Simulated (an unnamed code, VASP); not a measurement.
Zr4S9: VASP beside the unnamed code

```
Zr S
1.0
     7.36000    0.00000    0.00000
    -3.68000    6.37395    0.00000
     0.00000    0.00000   15.90000
Zr S
4 9
Direct
  0.99906 0.99632 0.13984
  0.99917 0.52337 0.14015
  0.50274 0.01198 0.18119
  0.49528 0.50806 0.15084
  0.30458 0.17912 0.24328
  0.15323 0.33659 0.05778
  0.30594 0.64675 0.24345
  0.18847 0.85420 0.06104
  0.87948 0.20009 0.24438
  0.64741 0.31962 0.06838
  0.83134 0.67577 0.23876
  0.64720 0.84779 0.06815
  0.64168 0.08298 0.33004
```

Alike in both runs: functional PBE; dispersion D3(BJ); k mesh 2 × 2 × 1; occupations fermi-dirac, width 0.05 eV; collinear spin.

The unnamed code relaxed the structure, and its values are those at the end. VASP's run is a single point on that final structure, the one shown.

|  | VASP | unnamed code |
| --- | --- | --- |
| version | VASP 6.6.1 | unnamed code |
| potentials or method | VASP PAW PBE potentials, release 64 (Zr_sv, S), cutoff 520 eV | scalar-relativistic, plane waves, PAW |
| valence electrons in the cell | 102 | 102 |

The unnamed code gave:

| Item | Value |
| --- | --- |
| rms of the force components (eV/Å) | 0.013 |
| net moment per atom (μB) | 0.00 |

Question: What did VASP give for the same quantities?

Answer: rms of the force components (eV/Å): 0.033; net moment per atom (μB): 0.00.

The unnamed code's warnings: seeded moment not kept, xc potential rough in thin density.

The k mesh is coarse, so the values compare programs but aren't converged.

Cost of the runs:

|  | VASP | unnamed code |
| --- | --- | --- |
| wall time | not given | 263 s |
| run on | 1 core | 2 threads |
| processor | Intel Xeon 6975P-C (Granite Rapids) | Arm Neoverse V1 |
| launch command | `mpirun -np 1 vasp_std > vasp.out` | `dft run input.yaml --threads 2 --pin off --max-ram 5120MiB --backend cpu --events-out ev --progress --plain --runs-dir out` |

Each time is that of a single run on a host shared with other jobs, which can slow it. The unnamed code's time covers its whole relaxation, of 12 steps. The unnamed code was a development build.
